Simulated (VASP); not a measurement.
# HfS4 (Im-3m) in VASP: single point with PBE

Aim: the single point of HfS4 with PBE.

Everything below comes from runs of VASP 6.6.1. Logs are shortened: lines on timing, memory, paths and dates and some standing lists are left out, and cuts for length are marked.

## (1) The cell of the first run

It takes space group Im-3m (No. 229, cubic). The conventional cell has a = 5.967 Å, b = 5.967 Å, c = 5.967 Å, α = 90.00°, β = 90.00°, γ = 90.00°. Hf (site symmetry m-3m) has 8 S at 2.58 Å within 3.4 Å. S (site symmetry -3m) has 2 Hf at 2.58 Å and 6 S at 2.98 Å within 3.4 Å.

The cell was generated, and may not be a known phase.

## (2) Single point, PBE

Contents of INCAR:

```
SYSTEM = HfS4
PREC = Accurate
ENCUT = 500
EDIFF = 1E-6
ISMEAR = 0
SIGMA = 0.1
LREAL = .False.
LASPH = .True.
NELM = 120
ALGO = Normal
ISIF = 2
LWAVE = .False.
LCHARG = .False.
GGA = PE
NBANDS = 25
GGA_COMPAT = .False.
```

Contents of KPOINTS:

```
Automatic mesh
0
Gamma
  10 10 10
  0 0 0
```

Contents of POSCAR:

```
HfS4
1.0
   -2.9832964796      2.9832964796      2.9832964796
    2.9832964796     -2.9832964796      2.9832964796
    2.9832964796      2.9832964796     -2.9832964796
Hf S
1 4
Direct
    0.0000000000      0.0000000000      0.0000000000
    0.5000000000      0.5000000000      0.5000000000
    0.5000000000      0.0000000000      0.0000000000
    0.0000000000      0.0000000000      0.5000000000
    0.0000000000      0.5000000000      0.0000000000
```

Potentials or basis: VASP PAW PBE potentials, release 64 (Hf_pv, S).

Run with:

```
$ cat potpaw_PBE.64/Hf_pv/POTCAR potpaw_PBE.64/S/POTCAR > POTCAR
$ mpirun -np 1 vasp_std > vasp.out
```

OUTCAR:

```text
SYSTEM = HfS4
   PREC = Accurate
   ENCUT = 500
   EDIFF = 1E-6
   ISMEAR = 0
   LREAL = .False.
   LASPH = .True.
   NELM = 120
   ISIF = 2
   GGA = PE

 ion  position               nearest neighbor table
   1  0.000  0.000  0.000-   2 2.58   3 2.58   4 2.58   5 2.58   4 2.58   5 2.58   3 2.58   2 2.58

   2  0.500  0.500  0.500-   1 2.58   1 2.58
   3  0.500  0.000  0.000-   1 2.58   1 2.58
   4  0.000  0.000  0.500-   1 2.58   1 2.58
   5  0.000  0.500  0.000-   1 2.58   1 2.58

  LATTYP: Found a body centered cubic cell.
 ALAT       =     5.9665929592

  Lattice vectors:

 A1 = (  -2.9832964796,   2.9832964796,   2.9832964796)
 A2 = (   2.9832964796,  -2.9832964796,   2.9832964796)
 A3 = (   2.9832964796,   2.9832964796,  -2.9832964796)

Analysis of symmetry for initial positions (statically):
=====================================================================
 Subroutine PRICEL returns:
 Original cell was already a primitive cell.

 Routine SETGRP: Setting up the symmetry group for a
 body centered cubic supercell.

 Subroutine GETGRP returns: Found 48 space group operations
 (whereof 48 operations were pure point group operations)
 out of a pool of 48 trial point group operations.

The static configuration has the point symmetry O_h .

Analysis of symmetry for dynamics (positions and initial velocities):
=====================================================================
 Subroutine PRICEL returns:
 Original cell was already a primitive cell.

 Routine SETGRP: Setting up the symmetry group for a
 body centered cubic supercell.

 Subroutine GETGRP returns: Found 48 space group operations
 (whereof 48 operations were pure point group operations)
 out of a pool of 48 trial point group operations.

The dynamic configuration has the point symmetry O_h .

 Subroutine INISYM returns: Found 48 space group operations
 (whereof 48 operations are pure point group operations),
 and found     1 'primitive' translations

----------------------------------------------------------------------------------------

                                     Primitive cell

  volume of cell :     106.2060

  direct lattice vectors                    reciprocal lattice vectors
    -2.983296480  2.983296480  2.983296480     0.000000000  0.167599836  0.167599836
     2.983296480 -2.983296480  2.983296480     0.167599836  0.000000000  0.167599836
     2.983296480  2.983296480 -2.983296480     0.167599836  0.167599836  0.000000000

  length of vectors
     5.167221077  5.167221077  5.167221077     0.237021961  0.237021961  0.237021961

  position of ions in fractional coordinates (direct lattice)
     0.000000000  0.000000000  0.000000000
     0.500000000  0.500000000  0.500000000
     0.500000000  0.000000000  0.000000000
     0.000000000  0.000000000  0.500000000
     0.000000000  0.500000000  0.000000000

  ion indices of the primitive-cell ions
   primitive index   ion index
                 1           1
                 2           2
                 3           3
                 4           4
                 5           5

----------------------------------------------------------------------------------------

 KPOINTS: Automatic mesh

Automatic generation of k-mesh.
 Grid dimensions read from file:
 generate k-points for:   10   10   10

 Generating k-lattice:

  Cartesian coordinates                     Fractional coordinates (reciprocal lattice)
     0.000000000  0.016759984  0.016759984     0.100000000  0.000000000  0.000000000
     0.016759984  0.000000000  0.016759984     0.000000000  0.100000000  0.000000000
     0.016759984  0.016759984  0.000000000     0.000000000  0.000000000  0.100000000

  Length of vectors
     0.023702196  0.023702196  0.023702196

  Shift w.r.t. Gamma in fractional coordinates (k-lattice)
     0.000000000  0.000000000  0.000000000

 Subroutine IBZKPT returns following result:
 ===========================================

 Found     47 irreducible k-points:

 Following reciprocal coordinates:
            Coordinates               Weight
  0.000000  0.000000  0.000000      1.000000
  0.100000  0.000000  0.000000     12.000000
  0.200000  0.000000  0.000000     12.000000
  0.300000  0.000000  0.000000     12.000000
  0.400000  0.000000  0.000000     12.000000
  0.500000  0.000000  0.000000      6.000000
[... 16 lines left out ...]
  0.300000  0.300000  0.100000      8.000000
 -0.300000  0.300000  0.100000     24.000000
 [... further k-points ...]
   k-points           NKPTS =     47   k-points in BZ     NKDIM =     47   number of bands    NBANDS=     25
   number of dos      NEDOS =    301   number of ions     NIONS =      5
   total plane-waves  NPLWV =  64000
   dimension x,y,z NGX =    40 NGY =   40 NGZ =   40
   dimension x,y,z NGXF=    80 NGYF=   80 NGZF=   80
   ions per type =               1   4
   NGX,Y,Z   is equivalent  to a cutoff of  12.87, 12.87, 12.87 a.u.
   NGXF,Y,Z  is equivalent  to a cutoff of  25.74, 25.74, 25.74 a.u.
 SYSTEM =  HfS4
   PREC   = accura    normal or accurate (medium, high low for compatibility)
   ISTART =      0    job   : 0-new  1-cont  2-samecut
   ICHARG =      2    charge: 1-file 2-atom 10-const
   ISPIN  =      1    spin polarized calculation?
   LNONCOLLINEAR =      F non collinear calculations
   LSORBIT =      F    spin-orbit coupling
   LASPH  =      T    aspherical Exc in radial PAW
   ENCUT  =  500.0 eV  36.75 Ry    6.06 a.u.   9.42  9.42  9.42*2*pi/ulx,y,z
   NELM   =    120;   NELMIN=  2; NELMDL= -5     # of ELM steps
   EDIFF  = 0.1E-05   stopping-criterion for ELM
   LREAL  =      F    real-space projection
   EDIFFG = 0.1E-04   stopping-criterion for IOM
   NSW    =      0    number of steps for IOM
   IBRION =     -1    ionic relax: 0-MD 1-quasi-New 2-CG
   NFREE  =      0    steps in history (QN), initial steepest desc. (CG)
   ISIF   =      2    stress and relaxation
   ISYM   =      2    0-nonsym 1-usesym 2-fastsym
   POTIM  = 0.5000    time-step for ionic-motion
   TEBEG  =    0.0;   TEEND  =   0.0 temperature during run
   PSTRESS=    0.0 pullay stress
   NELECT =      34.0000    total number of electrons
   NUPDOWN=      -1.0000    fix difference up-down
   EMIN   =  10.00;   EMAX   =-10.00  energy-range for DOS
   EFERMI =   0.00;   METHOD = LEGACY
   ISMEAR =     0;   SIGMA  =   0.10  broadening in eV -4-tet -1-fermi 0-gaus
   EFERMI_NEDOS =   21; number of points for ismear=-14 and -15
   IALGO  =     38    algorithm
   IMIX   =      4    mixing-type and parameters
     AMIX     =   0.40;   BMIX     =  1.00
     AMIX_MAG =   1.60;   BMIX_MAG =  1.00
  volume/ion in A,a.u.               =      21.24       143.34
  Fermi-wavevector in a.u.,A,eV,Ry     =   1.119914  2.116331 17.064531  1.254208
  Thomas-Fermi vector in A             =   2.256557
   LORBIT       =      0    0 simple, 1 ext, 2 COOP (PROOUT), +10 PAW based schemes
   GGA     = PE    functional components
   LHFCALC =     F    Hartree Fock is set to
   AEXX    =    0.0000 exact exchange contribution
   IVDW    =     0    specifies the selected vdW correction
   LEPSILON=     F    determine dielectric tensor
   LRPA    =     F    only Hartree local field effects (RPA)
 non-spin polarized calculation
 Gauss-broadening in eV      SIGMA  =   0.10
  energy-cutoff  :      500.00
  volume of cell :      106.21
 maximum number of plane-waves:      2731
 NGX is ok and might be reduce to    40

 number of electron      33.9999998 magnetization

 Free energy of the ion-electron system (eV)
  ---------------------------------------------------
  ext. energy  EPLUGINS =         0.00000000
  ---------------------------------------------------
  free energy    TOTEN  =       -27.51718925 eV

  energy without entropy =      -27.49645843  energy(sigma->0) =      -27.50682384

 E-fermi :   4.2177     XC(G=0):  -9.7605

 val. band max:        4.2036627050   @ k =   0.1000   0.0000   0.0000
 cond. band min:       4.2284614513   @ k =   0.4000   0.1000   0.1000
 fundamental gap:      0.0247987463
 Fermi energy:         4.2176503104

 k-point     1 :       0.0000    0.0000    0.0000
  band No.  band energies     occupation
      1     -27.1635      2.00000
      2     -27.1635      2.00000
      3     -27.1635      2.00000
      4     -10.2128      2.00000
      5      -7.6786      2.00000
      6      -7.6786      2.00000
[... 17 lines left out ...]
     24       6.7806      0.00000
     25       7.1177      0.00000

 k-point     2 :       0.1000    0.0000    0.0000
  band No.  band energies     occupation
      1     -27.1644      2.00000
      2     -27.1639      2.00000
      3     -27.1635      2.00000
      4     -10.1514      2.00000
      5      -7.7304      2.00000
      6      -7.6942      2.00000
[... 17 lines left out ...]
     24       7.4261      0.00000
     25       7.4632      0.00000

 k-point     3 :       0.2000    0.0000    0.0000
  band No.  band energies     occupation
      1     -27.1667      2.00000
      2     -27.1650      2.00000
      3     -27.1634      2.00000
      4      -9.9730      2.00000
      5      -7.8851      2.00000
      6      -7.7343      2.00000
[... 17 lines left out ...]
     24       8.4816      0.00000
     25       8.6523      0.00000

 k-point     4 :       0.3000    0.0000    0.0000
  band No.  band energies     occupation
      1     -27.1695      2.00000
      2     -27.1663      2.00000
      3     -27.1633      2.00000
      4      -9.6960      2.00000
      5      -8.1362      2.00000
      6      -7.7825      2.00000
[... 17 lines left out ...]
     24       9.8487      0.00000
     25      10.0122      0.00000

 k-point     5 :       0.4000    0.0000    0.0000
  band No.  band energies     occupation
      1     -27.1718      2.00000
      2     -27.1674      2.00000
      3     -27.1633      2.00000
      4      -9.3594      2.00000
      5      -8.4548      2.00000
      6      -7.8204      2.00000
[... 17 lines left out ...]
     24      10.9436      0.00000
     25      11.2286      0.00000

 k-point     6 :       0.5000    0.0000    0.0000
  band No.  band energies     occupation
      1     -27.1726      2.00000
      2     -27.1678      2.00000
      3     -27.1633      2.00000
      4      -9.1209      2.00000
      5      -8.6871      2.00000
      6      -7.8346      2.00000
[... 17 lines left out ...]
     24      10.7875      0.00000
     25      11.8581      0.00000
[... 393 lines left out ...]
 k-point    21 :       0.3000    0.2000    0.1000
  band No.  band energies     occupation
      1     -27.1708      2.00000
      2     -27.1679      2.00000
      3     -27.1651      2.00000
      4      -8.9554      2.00000
      5      -8.4427      2.00000
      6      -8.1476      2.00000
[... 17 lines left out ...]
     24       9.8034      0.00000
     25      11.5673      0.00000

 k-point    22 :      -0.2000    0.2000    0.1000
  band No.  band energies     occupation
      1     -27.1666      2.00000
      2     -27.1654      2.00000
      3     -27.1643      2.00000
      4      -9.9139      2.00000
      5      -7.9144      2.00000
      6      -7.8627      2.00000
[... 17 lines left out ...]
     24       8.5330      0.00000
     25       8.7122      0.00000

 k-point    23 :       0.3000    0.3000    0.1000
  band No.  band energies     occupation
      1     -27.1694      2.00000
      2     -27.1694      2.00000
      3     -27.1654      2.00000
      4      -8.7328      2.00000
      5      -8.4178      2.00000
      6      -8.4178      2.00000
[... 17 lines left out ...]
     24       9.2765      0.00000
     25      11.7820      0.00000

 k-point    24 :      -0.3000    0.3000    0.1000
  band No.  band energies     occupation
      1     -27.1695      2.00000
      2     -27.1667      2.00000
      3     -27.1642      2.00000
      4      -9.6402      2.00000
      5      -8.1446      2.00000
      6      -7.9344      2.00000
[... 17 lines left out ...]
     24       9.8256      0.00000
     25      10.0224      0.00000

 [... further k-points ...]
[... 5 lines left out ...]
  --------------------------------------------------------------------------------------
  -------------------------------------------------------------------------------------
  Total       -0.3422491     -0.3422491     -0.3422491     -0.0000000      0.0000000      0.0000000
  in kB       -5.1630183     -5.1630183     -5.1630183     -0.0000000      0.0000000      0.0000000
  external PRESSURE =      -5.1630183 kB  Pullay stress =       0.0000000 kB

 VOLUME and BASIS-vectors are now :
 -----------------------------------------------------------------------------
  energy-cutoff  :      500.00
  volume of cell :      106.21
      direct lattice vectors                 reciprocal lattice vectors
    -2.983296480  2.983296480  2.983296480     0.000000000  0.167599836  0.167599836
     2.983296480 -2.983296480  2.983296480     0.167599836  0.000000000  0.167599836
     2.983296480  2.983296480 -2.983296480     0.167599836  0.167599836  0.000000000

 POSITION                                       TOTAL-FORCE (eV/Angst)
 -----------------------------------------------------------------------------------
      0.00000      0.00000      0.00000         0.000000     -0.000000     -0.000000
      1.49165      1.49165      1.49165        -0.000000     -0.000000     -0.000000
     -1.49165      1.49165      1.49165        -0.000000      0.000000     -0.000000
      1.49165      1.49165     -1.49165         0.000000     -0.000000     -0.000000
      1.49165     -1.49165      1.49165        -0.000000     -0.000000      0.000000
 -----------------------------------------------------------------------------------
    total drift:                                0.000000     -0.000000      0.000000

  FREE ENERGIE OF THE ION-ELECTRON SYSTEM (eV)
  ---------------------------------------------------
  free  energy   TOTEN  =       -27.5171892513 eV

  energy  without entropy=      -27.4964584297  energy(sigma->0) =      -27.50682384
```

It took 3.4 min on 1 thread of Intel Xeon 8481C, shared host; peak memory 0.29 GiB.

Results:

```
Free energy            : -27.5172 eV
Pressure               : -0.5 GPa
Band gap on the k mesh : zero (bands 17 and 18 overlap by 2.73 eV)
```

Caveat: spin-orbit coupling is left out, which moves the levels of the heavy elements.

The gap in the log of VASP goes by the Fermi energy; the results here count the filled bands.